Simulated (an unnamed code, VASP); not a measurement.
## Two plane-wave programs on Zr3ZnN2

Contents of INCAR:

```
SYSTEM = Zr3ZnN2
PREC = Accurate ; ENCUT = 600
EDIFF = 1E-6 ; ISMEAR = 0
SIGMA = 0.1 ; LREAL = .FALSE.
LASPH = .TRUE. ; NELM = 80
ALGO = Normal ; ISIF = 3
LWAVE = .FALSE. ; LCHARG = .FALSE.
GGA = PE ; IBRION = 2
NSW = 100 ; EDIFFG = -0.01
```

File KPOINTS:

```
Automatic mesh
0
G
  6 6 12
  0 0 0
```

File POSCAR:

```
Zr3ZnN2
1.0
    5.9731280145      0.0000000000      0.0000000000
   -2.9865640072      5.1728806006      0.0000000000
    0.0000000000      0.0000000000      3.0952126775
Zr Zn N
3 1 2
Direct
    0.5000000000      0.0000000000      0.0000000000
    0.0000000000      0.5000000000      0.0000000000
    0.5000000000      0.5000000000      0.0000000000
    0.0000000000      0.0000000000      0.0000000000
    0.3333333333      0.6666666667      0.5000000000
    0.6666666667      0.3333333333      0.5000000000
```

Input for the unnamed code:

```yaml
crystal:
  lattice:
    - [5.9731280452, 0.0, 0.0]
    - [-2.9865640226, 5.1728806272, 0.0]
    - [0.0, 0.0, 3.0952127046]
  atoms:
    - { symbol: Zr, position: [0.5, 0.0, 0.0] }
    - { symbol: Zr, position: [0.0, 0.5, 0.0] }
    - { symbol: Zr, position: [0.5, 0.5, 0.0] }
    - { symbol: Zn, position: [0.0, 0.0, 0.0] }
    - { symbol: "N", position: [0.3333333333, 0.6666666667, 0.5] }
    - { symbol: "N", position: [0.6666666667, 0.3333333333, 0.5] }
basis:
  ecutwfc: 420
kpoints:
  mp_grid: { grid: [6, 6, 12] }
hamiltonian:
  xc: pbe
scf:
  occupations: { method: gaussian, width: 0.1 }
output:
  forces: true
  stress: true
  eigenvalues: true
  write_density: true
  write_potential: true
  elf: true
  volumetric_format: npy
relax:
  adjacent_minimum: "off"
  f_tol: 0.01
  max_steps: 80
  cell: { stress_tol: 0.05 }
```

Alike in both runs: task relaxation of cell and atoms; functional PBE; k mesh 6 × 6 × 12; occupations gaussian, width 0.1 eV; no spin polarisation.

|  | VASP | unnamed code |
| --- | --- | --- |
| version | VASP 6.6.1 | unnamed code |
| potentials or method | VASP PAW PBE potentials, release 64 (Zr_sv, Zn, N) | scalar-relativistic, plane waves, PAW |
| plane-wave cutoff (eV) | 600 | 420 |
| valence electrons in the cell | 58 | 58 |

The unnamed code gave:

| Item | Value |
| --- | --- |
| gap on the k mesh at the Fermi level, each at its own relaxed structure (eV) | none |
| relaxed volume (Å³/atom) | 15.92 |
| relaxed length of the cell vector where the two differ most in proportion (Å) | 3.094 |

**Question.** Estimate VASP's values.

**Answer.** gap on the k mesh at the Fermi level, each at its own relaxed structure (eV): none; relaxed volume (Å³/atom): 15.93; relaxed length of the cell vector where the two differ most in proportion (Å): 3.095.

A gap of «none» marks a metal or a gap that the smearing closes.

Cost of the runs:

- unnamed code: 22 s of wall time on 1 thread of an Intel Xeon 6975P-C (Granite Rapids), started by `dft run input.yaml --threads 1 --pin off --max-ram 2560MiB --backend cpu --events-out ev --progress --plain --runs-dir out`.

Each time is that of a single run on a shared host, so it is rough. The unnamed code's time covers its whole relaxation, of 4 steps. The unnamed code was a development build. These times show the scale of the cost.
